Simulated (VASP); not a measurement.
Input of a VASP 6.6.1 run:

The input INCAR:

```
SYSTEM = InSb
PREC = Accurate ; ENCUT = 500
EDIFF = 1E-6 ; ISMEAR = 0
SIGMA = 0.1 ; LREAL = .FALSE.
LASPH = .TRUE. ; NELM = 120
ALGO = Normal ; ISIF = 2
LWAVE = .FALSE. ; LCHARG = .FALSE.
GGA = PS ; NBANDS = 16
GGA_COMPAT = .FALSE.
```

KPOINTS

```
Automatic mesh
0
G
  6 6 6
  0 0 0
```

The input POSCAR:

```
InSb
1.0
    0.0000000000      3.2395000000      3.2395000000
    3.2395000000      0.0000000000      3.2395000000
    3.2395000000      3.2395000000      0.0000000000
In Sb
1 1
Direct
    0.0000000000      0.0000000000      0.0000000000
    0.2500000000      0.2500000000      0.2500000000
```

Potentials or basis: VASP PAW PBE potentials, release 64 (In_d, Sb).

Launch:

```console
$ cat potpaw_PBE.64/In_d/POTCAR potpaw_PBE.64/Sb/POTCAR > POTCAR
$ mpirun -np 1 vasp_std > vasp.out
```

**Question.** Predict the band gap on the k mesh.

**Answer.** Zero (filled and empty bands touch).

**Question.** Predict the pressure.

**Answer.** 0.9 GPa.

Caveat: semilocal functionals underestimate gaps, and a narrow one can read as zero; the PAW data sets were made with another functional, which shifts forces and pressure a little; spin-orbit coupling is left out, which moves the levels of the heavy elements.

Timing: the PBEsol single point behind this (2 atoms in its input) took 16 s on one MPI rank of Intel Xeon Platinum 8259CL (Skylake/Cascade Lake). The host was shared, so the time is rough.
